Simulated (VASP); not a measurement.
# AlGa2As3 (Imm2) in VASP: a series of runs

The runs below take AlGa2As3 through single point, with PBE, HSE06.

Everything below comes from runs of VASP 6.6.1. Logs are shortened: lines on timing, memory, paths and dates and some standing lists are left out, and cuts for length are marked.

## 1. The cell of the first run

The structure is orthorhombic, space group Imm2 (No. 44). Conventional cell: a = 4.011 Å, b = 12.033 Å, c = 5.670 Å, α = 90.00°, β = 90.00°, γ = 90.00°. Within 3.2 Å of Al (site symmetry mm2) lie 4 As at 2.45 to 2.46 Å. Within 3.2 Å of As (site symmetry mm2) lie 2 Al at 2.45 Å and 2 Ga at 2.46 Å. As (site symmetry m) has 3 Ga at 2.45 to 2.46 Å and 1 Al at 2.46 Å within 3.2 Å. Within 3.2 Å of Ga (site symmetry m) lie 4 As at 2.45 to 2.46 Å.

## 2. Single point, PBE, non-collinear spin, zero start, spin-orbit coupling

INCAR reads:

```
ALGO = Normal
EDIFF = 1E-6
ENCUT = 520
GGA = PE
GGA_COMPAT = F
ISIF = 2
ISMEAR = -1
KPAR = 4
LASPH = T
LCHARG = F
LORBIT = 11
LORBMOM = T
LREAL = F
LSORBIT = T
LWAVE = F
MAGMOM = 0 0 0 0 0 0 0 0 0 0 0 0 0 0 0 0 0 0
NBANDS = 60
NELM = 150
PREC = Accurate
SIGMA = 0.02
```

KPOINTS reads:

```
k-points
0
Gamma
  8 8 8
```

POSCAR reads:

```
AlGa2As3
1.0
   -2.0055488369      6.0162553552      2.8348041631
    2.0055488369     -6.0162553552      2.8348041631
    2.0055488369      6.0162553552     -2.8348041631
Al As Ga
1 3 2
Direct
   -0.0007339419     -0.0007339419      0.0000000000
    0.7501398560      0.2501398560      0.5000000000
    0.4166020127      0.2500147254      0.1665872873
    0.0834274381      0.2500147254      0.8334127127
    0.6671413519      0.0002823176      0.6668590344
    0.3334232832      0.0002823176      0.3331409656
```

Potentials or basis: VASP PAW PBE potentials, release 64 (Al, As, Ga_d).

The run is started by

```console
cat potpaw_PBE.64/Al/POTCAR potpaw_PBE.64/As/POTCAR potpaw_PBE.64/Ga_d/POTCAR > POTCAR
mpirun -np 4 vasp_ncl > vasp.out
```

OUTCAR:

```text
EDIFF = 1E-6
   ENCUT = 520
   GGA = PE
   ISIF = 2
   ISMEAR = -1
   LASPH = T
   LORBIT = 11
   LREAL = F
   LSORBIT = T
   NELM = 150
   PREC = Accurate

 ion  position               nearest neighbor table
   1  0.999  0.999  0.000-   2 2.45   2 2.45   3 2.46   4 2.46
   2  0.750  0.250  0.500-   1 2.45   1 2.45   5 2.46   6 2.46
   3  0.417  0.250  0.167-   6 2.45   5 2.46   5 2.46   1 2.46
   4  0.083  0.250  0.833-   5 2.45   6 2.46   6 2.46   1 2.46
   5  0.667  0.000  0.667-   4 2.45   3 2.46   3 2.46   2 2.46
   6  0.333  0.000  0.333-   3 2.45   4 2.46   4 2.46   2 2.46

  LATTYP: Found a body centered orthorhombic cell.
 ALAT       =     4.0110976738
 B/A-ratio  =     1.4134804952
 C/A-ratio  =     2.9998049634

  Lattice vectors:

 A1 = (   2.0055488369,  -6.0162553552,  -2.8348041631)
 A2 = (  -2.0055488369,  -6.0162553552,   2.8348041631)
 A3 = (  -2.0055488369,   6.0162553552,  -2.8348041631)

Analysis of symmetry for initial positions (statically):
=====================================================================
 Subroutine PRICEL returns:
 Original cell was already a primitive cell.

 Routine SETGRP: Setting up the symmetry group for a
 body centered orthorhombic supercell.

 Subroutine GETGRP returns: Found  4 space group operations
 (whereof  4 operations were pure point group operations)
 out of a pool of  8 trial point group operations.

The static configuration has the point symmetry C_2v.

Analysis of symmetry for dynamics (positions and initial velocities):
=====================================================================
 Subroutine PRICEL returns:
 Original cell was already a primitive cell.

 Routine SETGRP: Setting up the symmetry group for a
 body centered orthorhombic supercell.

 Subroutine GETGRP returns: Found  4 space group operations
 (whereof  4 operations were pure point group operations)
 out of a pool of  8 trial point group operations.

The dynamic configuration has the point symmetry C_2v.

Analysis of structural, dynamic, and magnetic symmetry:
=====================================================================
 Subroutine PRICEL returns:
 Original cell was already a primitive cell.

 Routine SETGRP: Setting up the symmetry group for a
 body centered orthorhombic supercell.

 Subroutine GETGRP returns: Found  4 space group operations
 (whereof  4 operations were pure point group operations)
 out of a pool of  8 trial point group operations.

The overall configuration has the point symmetry C_2v.

 Subroutine INISYM returns: Found  4 space group operations
 (whereof  4 operations are pure point group operations),
 and found     1 'primitive' translations

----------------------------------------------------------------------------------------

                                     Primitive cell

  volume of cell :     136.8178

  direct lattice vectors                    reciprocal lattice vectors
    -2.005548837  6.016255355  2.834804163     0.000000000  0.083108175  0.176379027
     2.005548837 -6.016255355  2.834804163     0.249308314  0.000000000  0.176379027
     2.005548837  6.016255355 -2.834804163     0.249308314  0.083108175  0.000000000

  length of vectors
     6.946486110  6.946486110  6.946486110     0.194978280  0.305391874  0.262795746

  position of ions in fractional coordinates (direct lattice)
     0.999266058  0.999266058  0.000000000
     0.750139856  0.250139856  0.500000000
     0.416602013  0.250014725  0.166587287
     0.083427438  0.250014725  0.833412713
     0.667141352  0.000282318  0.666859034
     0.333423283  0.000282318  0.333140966

  ion indices of the primitive-cell ions
   primitive index   ion index
                 1           1
                 2           2
                 3           3
                 4           4
[... 133 lines left out ...]

 k-point     1 :       0.0000    0.0000    0.0000
  band No.  band energies     occupation
      1     -11.0963      1.00000
      2     -11.0963      1.00000
      3     -11.0711      1.00000
      4     -11.0711      1.00000
      5     -11.0549      1.00000
      6     -11.0549      1.00000
[... 1405 lines left out ...]
     55       9.3052      0.00000
     56       9.3136      0.00000

 [... further k-points ...]

 [bands above 56 left out]

------------------------ aborting loop because EDIFF is reached ----------------------------------------

  FORCE on cell =-STRESS in cart. coord.  units (eV):
  Direction    XX          YY          ZZ          XY          YZ          ZX
  --------------------------------------------------------------------------------------
  -------------------------------------------------------------------------------------
  Total        2.2733915      2.2590718      2.2584910      0.0000000      0.0000000      0.0000000
  in kB       26.6220973     26.4544090     26.4476071      0.0000000      0.0000000      0.0000000
  external PRESSURE =      26.5080378 kB  Pullay stress =       0.0000000 kB

 VOLUME and BASIS-vectors are now :
 -----------------------------------------------------------------------------
  energy-cutoff  :      520.00
  volume of cell :      136.82
      direct lattice vectors                 reciprocal lattice vectors
    -2.005548837  6.016255355  2.834804163     0.000000000  0.083108175  0.176379027
     2.005548837 -6.016255355  2.834804163     0.249308314  0.000000000  0.176379027
     2.005548837  6.016255355 -2.834804163     0.249308314  0.083108175  0.000000000

 POSITION                                       TOTAL-FORCE (eV/Angst)
 -----------------------------------------------------------------------------------
      0.00000      0.00000      5.66545         0.000000      0.000000      0.010162
      0.00000      6.01626      1.41820         0.000000     -0.000000      0.059472
      0.00000      2.00446      1.41749        -0.000000     -0.050421     -0.028900
      2.00555      4.01179     -1.41732         0.000000      0.050421     -0.028900
      0.00000      8.02399      0.00160         0.000000     -0.002568     -0.005917
      0.00000      4.00852      0.00160         0.000000      0.002568     -0.005917
 -----------------------------------------------------------------------------------
    total drift:                               -0.000000      0.000000      0.000117

  FREE ENERGIE OF THE ION-ELECTRON SYSTEM (eV)
  ---------------------------------------------------
  free  energy   TOTEN  =       -25.9246388468 eV

  energy  without entropy=      -25.9246388467  energy(sigma->0) =      -25.92463885

 orbital moment (x)

 # of ion     p       d       tot
 ----------------------------------------
  1         0.000   0.000   0.000
  2         0.000  -0.000   0.000
  3        -0.000  -0.000  -0.000
  4         0.000   0.000   0.000
  5         0.000   0.000   0.000
  6        -0.000  -0.000  -0.000
 ----------------------------------------
           -0.000   0.000   0.000

 orbital moment (y)

 # of ion     p       d       tot
 ----------------------------------------
  1         0.000   0.000   0.000
  2         0.000   0.000   0.000
  3         0.000   0.000   0.000
  4         0.000   0.000   0.000
  5         0.000   0.000   0.000
  6         0.000   0.000   0.000
 ----------------------------------------
            0.000   0.000   0.000

 orbital moment (z)

 # of ion     p       d       tot
 ----------------------------------------
  1         0.000   0.000   0.000
  2         0.000  -0.000  -0.000
  3         0.000   0.000   0.000
  4         0.000   0.000   0.000
  5         0.000   0.000   0.000
  6         0.000   0.000   0.000
 ----------------------------------------
            0.000   0.000   0.000

 Spin-Orbit-Coupling matrix elements

 Ion:    1  E_soc:     -0.0001884
 l=   1
     0.0000000    -0.0000311    -0.0000315
    -0.0000311     0.0000000    -0.0000317
    -0.0000315    -0.0000317     0.0000000
 l=   2
     0.0000000     0.0000000     0.0000000     0.0000000     0.0000000
     0.0000000     0.0000000     0.0000000     0.0000000     0.0000000
     0.0000000     0.0000000     0.0000000     0.0000000     0.0000000
     0.0000000     0.0000000     0.0000000     0.0000000     0.0000000
     0.0000000     0.0000000     0.0000000     0.0000000     0.0000000
 l=   3
     0.0000000     0.0000000     0.0000000     0.0000000     0.0000000     0.0000000     0.0000000
     0.0000000     0.0000000     0.0000000     0.0000000     0.0000000     0.0000000     0.0000000
     0.0000000     0.0000000     0.0000000     0.0000000     0.0000000     0.0000000     0.0000000
     0.0000000     0.0000000     0.0000000     0.0000000     0.0000000     0.0000000     0.0000000
[... 89 lines left out ...]
 l=   2
     0.0000000    -0.0001663     0.0000000    -0.0001662    -0.0006652
    -0.0001663     0.0000000    -0.0004988    -0.0001669    -0.0001668
     0.0000000    -0.0004988     0.0000000    -0.0004981     0.0000000
    -0.0001662    -0.0001669    -0.0004981     0.0000000    -0.0001668
    -0.0006652    -0.0001668     0.0000000    -0.0001668     0.0000000
 l=   3
     0.0000000     0.0000000     0.0000000     0.0000000     0.0000000     0.0000000     0.0000000
     0.0000000     0.0000000     0.0000000     0.0000000     0.0000000     0.0000000     0.0000000
     0.0000000     0.0000000     0.0000000     0.0000000     0.0000000     0.0000000     0.0000000
     0.0000000     0.0000000     0.0000000     0.0000000     0.0000000     0.0000000     0.0000000
     0.0000000     0.0000000     0.0000000     0.0000000     0.0000000     0.0000000     0.0000000
     0.0000000     0.0000000     0.0000000     0.0000000     0.0000000     0.0000000     0.0000000
     0.0000000     0.0000000     0.0000000     0.0000000     0.0000000     0.0000000     0.0000000

 total charge

# of ion       s       p       d       tot
------------------------------------------
    1        0.408   0.371   0.000   0.779
    2        1.201   1.638   0.028   2.867
    3        1.206   1.615   0.029   2.850
    4        1.206   1.615   0.029   2.850
    5        0.879   0.789   9.993  11.661
    6        0.879   0.789   9.993  11.661
--------------------------------------------------
tot          5.779   6.816  20.072  32.668

 magnetization (x)

# of ion       s       p       d       tot
------------------------------------------
    1       -0.000   0.000   0.000  -0.000
    2        0.000   0.000   0.000   0.000
    3        0.000   0.000  -0.000   0.000
    4       -0.000  -0.000   0.000  -0.000
    5        0.000   0.000   0.000   0.000
    6       -0.000  -0.000  -0.000  -0.000
--------------------------------------------------
tot         -0.000   0.000   0.000  -0.000

 magnetization (y)

# of ion       s       p       d       tot
------------------------------------------
    1       -0.000  -0.000   0.000  -0.000
    2       -0.000   0.000  -0.000  -0.000
    3        0.000   0.000   0.000   0.000
    4        0.000  -0.000   0.000  -0.000
    5        0.000   0.000   0.000   0.000
    6        0.000   0.000   0.000   0.000
--------------------------------------------------
tot         -0.000   0.000   0.000  -0.000

 magnetization (z)

# of ion       s       p       d       tot
------------------------------------------
    1       -0.000  -0.000   0.000  -0.000
    2       -0.000   0.000   0.000  -0.000
    3        0.000   0.000   0.000   0.000
    4        0.000  -0.000  -0.000  -0.000
    5        0.000  -0.000  -0.000  -0.000
    6        0.000  -0.000   0.000  -0.000
--------------------------------------------------
tot          0.000  -0.000   0.000  -0.000
```

Wall time 19 min (4 MPI ranks of Intel Xeon 6975P-C (Granite Rapids), shared host); peak memory 2.3 GiB.

What came out:

- Free energy: -25.9246 eV
- Pressure: 2.7 GPa
- Largest force: 0.059 eV/Å
- Net moment: 0.00 μB per cell
- Valence electrons inside the program's atomic spheres: Al 0.78; As 2.87, 2.85 (each value once); Ga 11.66

Forces on the atoms (eV/Å):
```
Al   0.000  0.000  0.010
As   0.000  0.000  0.059
As   0.000 -0.050 -0.029
As   0.000  0.050 -0.029
Ga   0.000 -0.003 -0.006
Ga   0.000  0.003 -0.006
```

Moments on the atoms (μB; x, y, z):
```
Al  0.00 0.00 0.00
As  0.00 0.00 0.00
As  0.00 0.00 0.00
As  0.00 0.00 0.00
Ga  0.00 0.00 0.00
Ga  0.00 0.00 0.00
```

## 3. Single point, HSE06

POSCAR is that of step 2.

INCAR.step1 reads:

```
SYSTEM = AlGa2As3
PREC = Accurate
ENCUT = 520
EDIFF = 1E-5
ISMEAR = 0
SIGMA = 0.01
LREAL = .False.
LASPH = .True.
NELM = 60
ALGO = Normal
ISIF = 2
LWAVE = .True.
LCHARG = .False.
GGA = PE
NBANDS = 31
KPAR = 4
```

INCAR.step2 reads:

```
SYSTEM = AlGa2As3
PREC = Accurate
ENCUT = 520
EDIFF = 1E-6
ISMEAR = 0
SIGMA = 0.01
LREAL = .False.
LASPH = .True.
NELM = 60
ALGO = Normal
ISIF = 2
LWAVE = .False.
LCHARG = .False.
GGA = PE
LHFCALC = .True.
HFSCREEN = 0.2079
PRECFOCK = Fast
ISTART = 1
NBANDS = 31
KPAR = 4
```

KPOINTS reads:

```
regular mesh
0
Gamma
  4 4 4
  0 0 0
```

Potentials or basis: VASP PAW PBE potentials, release 64 (Al, As, Ga_d).

The run is started by

```console
cat potpaw_PBE.64/Al/POTCAR potpaw_PBE.64/As/POTCAR potpaw_PBE.64/Ga_d/POTCAR > POTCAR
cp INCAR.step1 INCAR
mpirun -np 4 vasp_std > vasp.out
cp INCAR.step2 INCAR
mpirun -np 4 vasp_std > vasp.out
```

OUTCAR:

```text
SYSTEM = AlGa2As3
   PREC = Accurate
   ENCUT = 520
   EDIFF = 1E-6
   ISMEAR = 0
   LREAL = .False.
   LASPH = .True.
   NELM = 60
   ISIF = 2
   GGA = PE
   LHFCALC = .True.
   HFSCREEN = 0.2079
   PRECFOCK = Fast
   ISTART = 1

 ion  position               nearest neighbor table
   1  0.999  0.999  0.000-   2 2.45   2 2.45   3 2.46   4 2.46
   2  0.750  0.250  0.500-   1 2.45   1 2.45   5 2.46   6 2.46
   3  0.417  0.250  0.167-   6 2.45   5 2.46   5 2.46   1 2.46
   4  0.083  0.250  0.833-   5 2.45   6 2.46   6 2.46   1 2.46
   5  0.667  0.000  0.667-   4 2.45   3 2.46   3 2.46   2 2.46
   6  0.333  0.000  0.333-   3 2.45   4 2.46   4 2.46   2 2.46
[... 821 lines left out ...]
  Total        0.6539225      0.1457769      0.0220309      0.0000000      0.0000000      0.0000000
  in kB        7.6576287      1.7070911      0.2579886      0.0000000      0.0000000      0.0000000
  external PRESSURE =       3.2075695 kB  Pullay stress =       0.0000000 kB

 VOLUME and BASIS-vectors are now :
 -----------------------------------------------------------------------------
  energy-cutoff  :      520.00
  volume of cell :      136.82
      direct lattice vectors                 reciprocal lattice vectors
    -2.005548837  6.016255355  2.834804163     0.000000000  0.083108175  0.176379027
     2.005548837 -6.016255355  2.834804163     0.249308314  0.000000000  0.176379027
     2.005548837  6.016255355 -2.834804163     0.249308314  0.083108175  0.000000000

 POSITION                                       TOTAL-FORCE (eV/Angst)
 -----------------------------------------------------------------------------------
      0.00000      0.00000      5.66545        -0.000000      0.000000      0.011039
      0.00000      6.01626      1.41820        -0.000000      0.000000      0.035418
      0.00000      2.00446      1.41749         0.000000     -0.031104     -0.016294
      2.00555      4.01179     -1.41732        -0.000000      0.031104     -0.016294
      0.00000      8.02399      0.00160        -0.000000     -0.001406     -0.006934
      0.00000      4.00852      0.00160        -0.000000      0.001406     -0.006934
 -----------------------------------------------------------------------------------
    total drift:                               -0.000011     -0.000009     -0.000078

  FREE ENERGIE OF THE ION-ELECTRON SYSTEM (eV)
  ---------------------------------------------------
  free  energy   TOTEN  =       -30.6202968542 eV

  energy  without entropy=      -30.6202968542  energy(sigma->0) =      -30.62029685
```

OSZICAR.step1:

```text
N       E                     dE             d eps       ncg     rms          rms(c)
DAV:   1     0.316969232037E+03    0.31697E+03   -0.19257E+04  1151   0.172E+03
DAV:   2     0.142731083812E+02   -0.30270E+03   -0.28708E+03  1245   0.447E+02
DAV:   3    -0.246713314225E+02   -0.38944E+02   -0.38266E+02  1312   0.123E+02
DAV:   4    -0.263104624764E+02   -0.16391E+01   -0.16342E+01  1413   0.271E+01
DAV:   5    -0.263535771498E+02   -0.43115E-01   -0.43099E-01  1451   0.399E+00    0.520E+00
DAV:   6    -0.258596150959E+02    0.49396E+00   -0.76872E-01  1641   0.105E+01    0.299E+00
DAV:   7    -0.257927149434E+02    0.66900E-01   -0.46567E-01  1305   0.302E+00    0.105E+00
DAV:   8    -0.257952088560E+02   -0.24939E-02   -0.61292E-02  1343   0.277E+00    0.223E-01
DAV:   9    -0.257957823106E+02   -0.57345E-03   -0.77001E-03  1505   0.127E+00    0.757E-02
DAV:  10    -0.257960646360E+02   -0.28233E-03   -0.10153E-03  1339   0.232E-01    0.374E-02
DAV:  11    -0.257962462654E+02   -0.18163E-03   -0.27760E-04  1306   0.934E-02    0.103E-02
DAV:  12    -0.257962481241E+02   -0.18587E-05   -0.11161E-05  1224   0.312E-02
   1 F= -.25796248E+02 E0= -.25796248E+02  d E =-.440495E-27
```

Run time: 35 min. Hardware: 4 MPI ranks of Intel Xeon 6975P-C (Granite Rapids), shared host; peak memory 0.59 GiB.

Results:

- Free energy: -30.6203 eV
- Pressure: 0.3 GPa
- Largest force: 0.035 eV/Å
- Band gap on the k mesh: 1.82 eV

Forces on the atoms (eV/Å):
```
Al   0.000  0.000  0.011
As   0.000  0.000  0.035
As   0.000 -0.031 -0.016
As   0.000  0.031 -0.016
Ga   0.000 -0.001 -0.007
Ga   0.000  0.001 -0.007
```

Caveat: the PAW data sets were made with another functional, which shifts forces and pressure a little.
